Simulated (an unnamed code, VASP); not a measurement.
# CrO2 in VASP and in the unnamed code

```
Cr O
1.0
     2.59923    0.00000    0.00000
    -1.29962    2.25100    0.00000
     0.00000    0.00000   28.81477
Cr O
1 2
Direct
  0.33333 0.66667 0.31234
  0.66667 0.33333 0.35208
  0.66667 0.33333 0.27260
```

Alike in both runs: task single point; functional LDA; k mesh 12 × 12 × 1; no spin polarisation.

```csv
,VASP,unnamed code
version,VASP 6.6.1,unnamed code
potentials or method,"VASP PAW LDA potentials, release 64 (Cr_pv, O)","plane waves, PAW"
plane-wave cutoff (eV),520,420
occupations,"gaussian, width 0.01 eV",fixed
valence electrons in the cell,24,26
```

```csv
,VASP,unnamed code,unnamed code less VASP
gap on the k mesh at the Fermi level (eV),0.39,0.40,+0.015
rms of the force components (eV/Å),0.128,0.209,+0.0811
```

LDA's correlation is that of Perdew and Zunger in VASP and of Perdew and Wang (1992) in the unnamed code. Atom by atom the forces differ by 0.081 eV/Å (rms over components). VASP's potentials hold 24 valence electrons a cell and the unnamed code's 26, so a difference there can come from the potentials and not from the codes.

Cost of the runs:

- unnamed code: 3.8 s of wall time on 2 threads of an AMD EPYC 7R13 (Zen 3), started by `dft run input.yaml --threads 2 --pin off --max-ram 29491MiB --backend cpu --events-out ev --progress --plain --runs-dir out`.

Each run was timed once on a host shared with other jobs, which can slow it. A time includes anything else that the run computed. The unnamed code was a development build. These times show the scale of the cost.
